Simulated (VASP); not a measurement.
# BaHfGe (P1) in VASP: settings compared

BaHfGe is run at these levels: r2SCAN, revPBE; tasks: single point.

All numbers are computed with VASP 6.6.1; they aren't measurements. Logs are shortened: lines on timing, memory, paths and dates and some standing lists are left out, and cuts for length are marked.

**1. The cell of the first run**

The typed cell holds 6 atoms: a = 4.844 Å, b = 4.599 Å, c = 8.703 Å, α = 93.73°, β = 89.53°, γ = 120.37°.

**2. Single point, r2SCAN**

Input file POSCAR:

```
BaHfGe
1.0
    4.8440523300      0.0576830700      0.0199755800
   -2.3720706700      3.9377333100     -0.1461410700
    0.0399511700     -0.3144322200      8.6974651200
Ba Ge Hf
2 2 2
Direct
    0.9860460000      0.9987340000      0.9988940000
    0.9983720000      0.9980000000      0.4944080000
    0.3585980000      0.6786690000      0.7575580000
    0.6405700000      0.3209830000      0.2493910000
    0.3368810000      0.6558360000      0.2555970000
    0.6443910000      0.3271580000      0.7522010000
```

Input file INCAR.step1:

```
ALGO = Normal ; EDIFF = 1E-4
ENCUT = 520 ; GGA = PE
ISMEAR = 1 ; LASPH = T
LCHARG = F ; LREAL = F
LWAVE = T ; NBANDS = 43
NELM = 100 ; PREC = Accurate
SIGMA = 0.1365
```

Input file INCAR.step2:

```
ALGO = Normal ; EDIFF = 1E-6
ENCUT = 520 ; ISIF = 2
ISMEAR = 1 ; ISTART = 1
LASPH = T ; LCHARG = F
LMIXTAU = T ; LREAL = F
LWAVE = F ; METAGGA = R2SCAN
NBANDS = 43 ; NELM = 100
PREC = Accurate ; SIGMA = 0.1365
```

Input file KPOINTS:

```
Automatic mesh
0
Gamma
  4 5 2
  0 0 0.5
```

Potentials or basis: VASP PAW PBE potentials, release 64 (Ba_sv, Ge_d, Hf_pv).

On the command line:

```console
cat potpaw_PBE.64/Ba_sv/POTCAR potpaw_PBE.64/Ge_d/POTCAR potpaw_PBE.64/Hf_pv/POTCAR > POTCAR
cp INCAR.step1 INCAR
mpirun -np 1 vasp_std > vasp.out
cp INCAR.step2 INCAR
mpirun -np 1 vasp_std > vasp.out
```

OUTCAR:

```text
EDIFF = 1E-6
   ENCUT = 520
   ISIF = 2
   ISMEAR = 1
   ISTART = 1
   LASPH = T
   LREAL = F
   METAGGA = R2SCAN
   NELM = 100
   PREC = Accurate

 ion  position               nearest neighbor table
   1  0.986  0.999  0.999-   6 3.30   3 3.32   5 3.32   4 3.43   4 3.46   3 3.47   6 3.54   3 3.54
                             6 3.56   5 3.56   4 3.58   5 3.69   2 4.31   2 4.39
   2  0.998  0.998  0.494-   4 3.31   5 3.41   5 3.41   3 3.42   5 3.45   6 3.46   4 3.47   6 3.52
                             3 3.57   4 3.58   6 3.60   3 3.68   1 4.31   1 4.39
   3  0.359  0.679  0.758-   6 2.58   6 2.60   6 2.99   1 3.32   2 3.42   1 3.47   1 3.54   2 3.57
                             2 3.68
   4  0.641  0.321  0.249-   5 2.61   5 2.64   5 2.91   2 3.31   1 3.43   1 3.46   2 3.47   1 3.58
                             2 3.58
   5  0.337  0.656  0.256-   4 2.61   4 2.64   4 2.91   1 3.32   2 3.41   2 3.41   2 3.45   1 3.56
                             1 3.69
   6  0.644  0.327  0.752-   3 2.58   3 2.60   3 2.99   1 3.30   2 3.46   2 3.52   1 3.54   1 3.56
                             2 3.60

  LATTYP: Found a triclinic cell.
 ALAT       =     4.5993282223
 B/A-ratio  =     1.0218875123
 C/A-ratio  =     1.8922847517
 COS(alpha) =     0.0551237915
 COS(beta)  =     0.0650521060
 COS(gamma) =     0.4574033014

  Lattice vectors:

 A1 = (  -2.3720706700,   3.9377333100,  -0.1461410700)
 A2 = (   2.4719816600,   3.9954163800,  -0.1261654900)
 A3 = (  -0.0399511700,   0.3144322200,  -8.6974651200)

Analysis of symmetry for initial positions (statically):
=====================================================================
 Subroutine PRICEL returns:
 Original cell was already a primitive cell.

 Routine SETGRP: Setting up the symmetry group for a
 triclinic supercell.

 Subroutine GETGRP returns: Found  1 space group operations
 (whereof  1 operations were pure point group operations)
 out of a pool of  2 trial point group operations.

The static configuration has the point symmetry C_1 .

Analysis of symmetry for dynamics (positions and initial velocities):
=====================================================================
 Subroutine PRICEL returns:
 Original cell was already a primitive cell.

 Routine SETGRP: Setting up the symmetry group for a
 triclinic supercell.

 Subroutine GETGRP returns: Found  1 space group operations
 (whereof  1 operations were pure point group operations)
 out of a pool of  2 trial point group operations.

The dynamic configuration has the point symmetry C_1 .

 Subroutine INISYM returns: Found  1 space group operations
 (whereof  1 operations are pure point group operations),
 and found     1 'primitive' translations

----------------------------------------------------------------------------------------

                                     Primitive cell

  volume of cell :     166.8794

  direct lattice vectors                    reciprocal lattice vectors
     4.844052330  0.057683070  0.019975580     0.204952434  0.123593199  0.003526728
    -2.372070670  3.937733310 -0.146141070    -0.003043979  0.252458776  0.009140914
     0.039951170 -0.314432220  8.697465120    -0.000521864  0.003958136  0.115121521

  length of vectors
     4.844436947  4.599328222  8.703238663     0.239360015  0.252642545  0.115190728

  position of ions in fractional coordinates (direct lattice)
     0.986046000  0.998734000  0.998894000
     0.998372000  0.998000000  0.494408000
     0.358598000  0.678669000  0.757558000
     0.640570000  0.320983000  0.249391000
     0.336881000  0.655836000  0.255597000
     0.644391000  0.327158000  0.752201000

  ion indices of the primitive-cell ions
   primitive index   ion index
                 1           1
                 2           2
                 3           3
                 4           4
                 5           5
                 6           6

----------------------------------------------------------------------------------------

 KPOINTS: Automatic mesh

Automatic generation of k-mesh.
 Grid dimensions read from file:
 generate k-points for:    4    5    2

 Generating k-lattice:

  Cartesian coordinates                     Fractional coordinates (reciprocal lattice)
     0.051238109  0.030898300  0.000881682     0.250000000 -0.000000000  0.000000000
    -0.000608796  0.050491755  0.001828183     0.000000000  0.200000000  0.000000000
    -0.000260932  0.001979068  0.057560761    -0.000000000  0.000000000  0.500000000

  Length of vectors
     0.059840004  0.050528509  0.057595364

  Shift w.r.t. Gamma in fractional coordinates (k-lattice)
     0.000000000  0.000000000  0.500000000

 Subroutine IBZKPT returns following result:
 ===========================================

 Found     20 irreducible k-points:

 Following reciprocal coordinates:
            Coordinates               Weight
  0.000000 -0.000000  0.250000      2.000000
  0.250000 -0.000000  0.250000      2.000000
  0.500000 -0.000000  0.250000      2.000000
 -0.250000  0.000000  0.250000      2.000000
 -0.000000  0.200000  0.250000      2.000000
  0.250000  0.200000  0.250000      2.000000
[... 12 lines left out ...]
  0.500000 -0.200000  0.250000      2.000000
 -0.250000 -0.200000  0.250000      2.000000
   k-points           NKPTS =     20   k-points in BZ     NKDIM =     20   number of bands    NBANDS=     43
   number of dos      NEDOS =    301   number of ions     NIONS =      6
   total plane-waves  NPLWV =  90720
   dimension x,y,z NGX =    36 NGY =   36 NGZ =   70
   dimension x,y,z NGXF=    72 NGYF=   72 NGZF=  140
   ions per type =               2   2   2
   NGX,Y,Z   is equivalent  to a cutoff of  12.35, 13.01, 13.37 a.u.
   NGXF,Y,Z  is equivalent  to a cutoff of  24.71, 26.02, 26.74 a.u.
 SYSTEM =  unknown system
   PREC   = accura    normal or accurate (medium, high low for compatibility)
   ISTART =      1    job   : 0-new  1-cont  2-samecut
   ICHARG =      0    charge: 1-file 2-atom 10-const
   ISPIN  =      1    spin polarized calculation?
   LNONCOLLINEAR =      F non collinear calculations
   LSORBIT =      F    spin-orbit coupling
   LASPH  =      T    aspherical Exc in radial PAW
   ENCUT  =  520.0 eV  38.22 Ry    6.18 a.u.   9.01  8.55 16.18*2*pi/ulx,y,z
   NELM   =    100;   NELMIN=  2; NELMDL=  0     # of ELM steps
   EDIFF  = 0.1E-05   stopping-criterion for ELM
   LREAL  =      F    real-space projection
   EDIFFG = 0.1E-04   stopping-criterion for IOM
   NSW    =      0    number of steps for IOM
   IBRION =     -1    ionic relax: 0-MD 1-quasi-New 2-CG
   NFREE  =      0    steps in history (QN), initial steepest desc. (CG)
   ISIF   =      2    stress and relaxation
   ISYM   =      2    0-nonsym 1-usesym 2-fastsym
   POTIM  = 0.5000    time-step for ionic-motion
   TEBEG  =    0.0;   TEEND  =   0.0 temperature during run
   PSTRESS=    0.0 pullay stress
   NELECT =      68.0000    total number of electrons
   NUPDOWN=      -1.0000    fix difference up-down
   EMIN   =  10.00;   EMAX   =-10.00  energy-range for DOS
   EFERMI =   0.00;   METHOD = LEGACY
   ISMEAR =     1;   SIGMA  =   0.14  broadening in eV -4-tet -1-fermi 0-gaus
   EFERMI_NEDOS =   21; number of points for ismear=-14 and -15
   IALGO  =     38    algorithm
   IMIX   =      4    mixing-type and parameters
     AMIX     =   0.40;   BMIX     =  1.00
     AMIX_MAG =   1.60;   BMIX_MAG =  1.00
  volume/ion in A,a.u.               =      27.81       187.69
  Fermi-wavevector in a.u.,A,eV,Ry     =   1.213697  2.293554 20.042196  1.473060
  Thomas-Fermi vector in A             =   2.349140
   LORBIT       =      0    0 simple, 1 ext, 2 COOP (PROOUT), +10 PAW based schemes
   METAGGA = R2SCAN    functional components
   LHFCALC =     F    Hartree Fock is set to
   AEXX    =    0.0000 exact exchange contribution
   IVDW    =     0    specifies the selected vdW correction
   LEPSILON=     F    determine dielectric tensor
   LRPA    =     F    only Hartree local field effects (RPA)
 non-spin polarized calculation
 Methfessel and Paxton  Order N= 1 SIGMA  =   0.14
  energy-cutoff  :      520.00
  volume of cell :      166.88
 maximum number of plane-waves:      4512
   NGX = 17   NGY = 17   NGZ = 33

 number of electron      68.0000005 magnetization

 Free energy of the ion-electron system (eV)
  ---------------------------------------------------
  ext. energy  EPLUGINS =         0.00000000
  ---------------------------------------------------
  free energy    TOTEN  =      -169.82640815 eV

  energy without entropy =     -169.82820405  energy(sigma->0) =     -169.82700678

 E-fermi :   4.2444     XC(G=0): -10.6557

 val. band max:        4.2395398066   @ k =  -0.2500   0.2000   0.2500
 cond. band min:       4.2466228361   @ k =   0.5000   0.4000   0.2500
 fundamental gap:      0.0070830296
 Fermi energy:         4.2443852509

 k-point     1 :       0.0000   -0.0000    0.2500
  band No.  band energies     occupation
      1     -28.4645      2.00000
      2     -28.4555      2.00000
      3     -28.4247      2.00000
      4     -28.4080      2.00000
      5     -28.3615      2.00000
      6     -28.3555      2.00000
[... 35 lines left out ...]
     42       6.7292     -0.00000
     43       7.8319      0.00000

 k-point     2 :       0.2500   -0.0000    0.2500
  band No.  band energies     occupation
      1     -28.4624      2.00000
      2     -28.4554      2.00000
      3     -28.4295      2.00000
      4     -28.4131      2.00000
      5     -28.3623      2.00000
      6     -28.3560      2.00000
[... 35 lines left out ...]
     42       7.0581      0.00000
     43       7.1033      0.00000

 k-point     3 :       0.5000   -0.0000    0.2500
  band No.  band energies     occupation
      1     -28.4615      2.00000
      2     -28.4542      2.00000
      3     -28.4343      2.00000
      4     -28.4182      2.00000
      5     -28.3630      2.00000
      6     -28.3566      2.00000
[... 735 lines left out ...]
      6     -28.3610      2.00000
[... 35 lines left out ...]
     42       6.6677     -0.00000
     43       7.0623      0.00000

 k-point    20 :      -0.2500   -0.2000    0.2500
  band No.  band energies     occupation
      1     -28.4618      2.00000
      2     -28.4542      2.00000
      3     -28.4312      2.00000
      4     -28.4160      2.00000
      5     -28.3653      2.00000
      6     -28.3604      2.00000
[... 35 lines left out ...]
     42       6.6270     -0.00000
     43       7.0227      0.00000

------------------------ aborting loop because EDIFF is reached ----------------------------------------

  FORCE on cell =-STRESS in cart. coord.  units (eV):
  Direction    XX          YY          ZZ          XY          YZ          ZX
  --------------------------------------------------------------------------------------
  -------------------------------------------------------------------------------------
  Total        1.7263447      5.5716788      7.4644640     -1.5964980      1.9805756     -0.0280127
  in kB       16.5743035     53.4926156     71.6648809    -15.3276695     19.0151252     -0.2689449
  external PRESSURE =      47.2439333 kB  Pullay stress =       0.0000000 kB

 VOLUME and BASIS-vectors are now :
 -----------------------------------------------------------------------------
  energy-cutoff  :      520.00
  volume of cell :      166.88
      direct lattice vectors                 reciprocal lattice vectors
     4.844052330  0.057683070  0.019975580     0.204952434  0.123593199  0.003526728
    -2.372070670  3.937733310 -0.146141070    -0.003043979  0.252458776  0.009140914
     0.039951170 -0.314432220  8.697465120    -0.000521864  0.003958136  0.115121521

 POSITION                                       TOTAL-FORCE (eV/Angst)
 -----------------------------------------------------------------------------------
      2.44730      3.67554      8.56159         0.201589      0.009877      0.221231
      2.48859      3.83199      4.17419        -0.031559      0.045852      0.476435
      0.15748      2.45490      6.49682        -1.271277     -0.729956     -0.160638
      2.35152      1.22248      2.13496         0.999076      0.209611     -0.076555
      0.08639      2.52157      2.13393        -0.891907     -0.029508     -0.180186
      2.37547      1.08892      6.50730         0.994078      0.494124     -0.280287
 -----------------------------------------------------------------------------------
    total drift:                                0.000218     -0.000013     -0.000855

  FREE ENERGIE OF THE ION-ELECTRON SYSTEM (eV)
  ---------------------------------------------------
  free  energy   TOTEN  =      -169.8264081525 eV

  energy  without entropy=     -169.8282040480  energy(sigma->0) =     -169.82700678
```

Wall time 10 min (1 thread of Intel Xeon Platinum 8259CL at 2.50GHz (Skylake/Cascade Lake), shared host); peak memory 0.39 GiB.

What came out:

| Property | Result |
| --- | --- |
| Free energy | -169.8264 eV |
| Pressure | 4.7 GPa |
| Largest force | 1.475 eV/Å |
| Band gap on the k mesh | zero (band 34 reaches 4.31 eV, above the bottom of band 35 at 4.16 eV) |

Forces in eV/Å, atoms in the order of the input:
```
Ba   0.202  0.010  0.221
Ba  -0.032  0.046  0.476
Ge  -1.271 -0.730 -0.161
Ge   0.999  0.210 -0.077
Hf  -0.892 -0.030 -0.180
Hf   0.994  0.494 -0.280
```

Caveat: the k points lie up to 0.38 Å⁻¹ apart; the PAW data sets were made with another functional, which shifts forces and pressure a little; spin-orbit coupling is left out, which moves the levels of the heavy elements.

**3. Single point, revPBE**

Input file INCAR:

```
SYSTEM = BaHfGe
  ALGO = Normal
  EDIFF = 1E-6
  ENCUT = 520
  GGA = RE
  ISIF = 2
  ISMEAR = 1
  LASPH = .True.
  LCHARG = .True.
  LELF = .True.
  LREAL = .False.
  LVHAR = .True.
  LWAVE = .False.
  NBANDS = 43
  NELM = 100
  PREC = Accurate
  SIGMA = 0.1365
```

KPOINTS is that of step 2.

POSCAR is that of step 2.

Potentials or basis: VASP PAW PBE potentials, release 64 (Ba_sv, Ge_d, Hf_pv).

On the command line:

```console
cat potpaw_PBE.64/Ba_sv/POTCAR potpaw_PBE.64/Ge_d/POTCAR potpaw_PBE.64/Hf_pv/POTCAR > POTCAR
mpirun -np 1 vasp_std > vasp.out
```

Wall time 3.5 min (1 thread of Intel Xeon Platinum 8259CL at 2.50GHz (Skylake/Cascade Lake), shared host); peak memory 0.36 GiB.

Results (log left out):

| Property | Result |
| --- | --- |
| Free energy | -29.6356 eV |
| Pressure | 6.3 GPa |
| Largest force | 1.513 eV/Å |
| Band gap on the k mesh | zero (band 34 reaches 4.33 eV, above the bottom of band 35 at 4.13 eV) |

Forces in eV/Å, atoms in the order of the input:
```
Ba   0.204  0.010  0.216
Ba  -0.036  0.041  0.464
Ge  -1.287 -0.782 -0.146
Ge   1.022  0.248 -0.089
Hf  -0.928 -0.057 -0.161
Hf   1.026  0.540 -0.284
```

Stress tensor (GPa, compression positive):
```
 4.19 -1.73 -0.04
-1.73  8.04  1.90
-0.04  1.90  6.70
```

Levels at points of the mesh, in eV from the Fermi level:
```
           k point  band 31  band 32  band 33  band 34  band 35  band 36  band 37  band 38
(0.00, 0.00, 0.25)    -1.98    -1.73    -0.43    -0.34     0.30     0.51     0.60     0.98
```

Caveat: the k points lie up to 0.38 Å⁻¹ apart; the PAW data sets were made with another functional, which shifts forces and pressure a little; spin-orbit coupling is left out, which moves the levels of the heavy elements.
